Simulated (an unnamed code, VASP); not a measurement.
This is a calculation of Cu for the unnamed code.

input.yaml

```yaml
crystal:
  lattice:
    - [0.0, 1.8075, 1.8075]
    - [1.8075, 0.0, 1.8075]
    - [1.8075, 1.8075, 0.0]
  atoms:
    - { symbol: Cu, position: [0.0, 0.0, 0.0] }
kpoints:
  mp_grid: { grid: [13, 13, 13] }
scf:
  occupations: { method: fermi_dirac, width: 0.05 }
hamiltonian:
  xc: pbe
  dispersion: d3bj
  pseudopotentials: { kind: all_electron, lapw: { basis_error: 0.001 } }
output:
  forces: true
  stress: true
relax:
  f_tol: 0.005
  max_steps: 60
  cell: {}
```

Potentials or basis: all-electron LAPW, scalar-relativistic.

The run is started by

```sh
$ dft run input.yaml --threads 1 --pin off --max-ram 3072MiB --backend cpu --events-out ev --progress --plain --runs-dir out
```

Question: Set up the same calculation for VASP 6.6.1. Potentials there: VASP PAW PBE potentials, release 64 (Cu).

Answer: As run (the cutoff follows the program's own potentials):

Contents of INCAR:

```
SYSTEM = Cu
ALGO     = Normal         ! electronic algorithm
EDIFF    = 1E-7           ! SCF threshold, eV
EDIFFG   = -0.005         ! ionic threshold
ENCUT    = 600            ! plane-wave cutoff, eV
GGA      = PE             ! functional
GGA_COMPAT= .FALSE.      
IBRION   = 2              ! ionic algorithm
ISIF     = 3              ! what is computed and relaxed
ISMEAR   = -1             ! smearing method
IVDW     = 12             ! dispersion correction
LASPH    = .TRUE.         ! aspherical terms in the spheres
LCHARG   = .FALSE.        ! write CHGCAR
LREAL    = .FALSE.        ! projectors in reciprocal space
LWAVE    = .FALSE.        ! write WAVECAR
NELM     = 120            ! most SCF steps
NELMIN   = 4            
NSW      = 80             ! ionic steps
PREC     = Accurate       ! precision mode
SIGMA    = 0.05           ! smearing width, eV
```

The input KPOINTS:

```
k-points
0
G
  13 13 13
  0 0 0
```

POSCAR

```
Cu
1.0
    0.0000000000      1.8075000000      1.8075000000
    1.8075000000      0.0000000000      1.8075000000
    1.8075000000      1.8075000000      0.0000000000
Cu
1
Direct
    0.0000000000      0.0000000000      0.0000000000
```

Potentials or basis: VASP PAW PBE potentials, release 64 (Cu).

Launch:

```console
$ cat potpaw_PBE.64/Cu/POTCAR > POTCAR
$ mpirun -np 1 vasp_std > vasp.out
```

Both were run:

|  | VASP | unnamed code | unnamed code less VASP |
| --- | --- | --- | --- |
| relaxed volume (Å³/atom) | 11.34 | 11.30 | -0.039 |
| relaxed length of the cell vector where the two differ most in proportion (Å) | 2.522 | 2.519 | -0.0029 |

The unnamed code ran all-electron here, and VASP with PAW potentials.

Run times:

- unnamed code: 18 s of wall time on 1 thread of an Arm Neoverse V2, started by `dft run input.yaml --threads 1 --pin off --max-ram 3072MiB --backend cpu --events-out ev --progress --plain --runs-dir out`.

Each time is that of a single run on a host shared with other jobs, which can slow it. The unnamed code's time covers its whole relaxation, of 5 steps. The unnamed code was a development build. These times show the scale of the cost.
